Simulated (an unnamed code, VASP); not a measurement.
# Two plane-wave programs on CuO

```
Cu O
1.0
     2.31020   -1.68817    0.00000
     2.31020    1.68817    0.00000
    -0.83854    0.00000    4.98951
Cu O
2 2
Direct
  0.50000 0.00000 0.50000
  0.00000 0.50000 0.00000
  0.41840 0.58160 0.75000
  0.58160 0.41840 0.25000
```

Alike in both runs: task single point; functional RPBE; dispersion D4; k mesh 10 × 10 × 5; occupations fermi-dirac, width 0.05 eV; no spin polarisation.

|  | VASP | unnamed code |
| --- | --- | --- |
| version | VASP 6.6.1 | unnamed code |
| potentials or method | VASP PAW PBE potentials, release 64 (Cu_sv_GW, O) | unnamed-code PAW |
| plane-wave cutoff (eV) | 820 | 420 |
| valence electrons in the cell | 50 | 50 |

```csv
,VASP,unnamed code,unnamed code less VASP
gap on the k mesh at the Fermi level (eV),none,none,-
pressure (GPa),8.8,9.8,+0.94
"traceless stress, the component that is largest in VASP (GPa)",-2.80,-2.84,-0.032
rms of the force components (eV/Å),0.019,0.020,+0.0013
```

VASP's potentials were made for PBE, not for RPBE. Atom by atom the forces differ by 0.001 eV/Å (rms over components). A gap of «none» marks a metal or a gap that the smearing closes.

How long it took:

|  | VASP | unnamed code |
| --- | --- | --- |
| wall time | not given | 4.7 s |
| run on | 1 core | 2 threads |
| processor | Intel Xeon Platinum 8259CL (Skylake/Cascade Lake) | Arm Neoverse V1 |
| launch command | `mpirun -np 1 vasp_std > vasp.out` | `dft run input.yaml --threads 2 --pin off --max-ram 5120MiB --backend cpu --events-out ev --progress --plain --runs-dir out` |

Each time is that of a single run on a shared host, so it is rough. A run may also have computed things that aren't shown. The unnamed code was a development build.
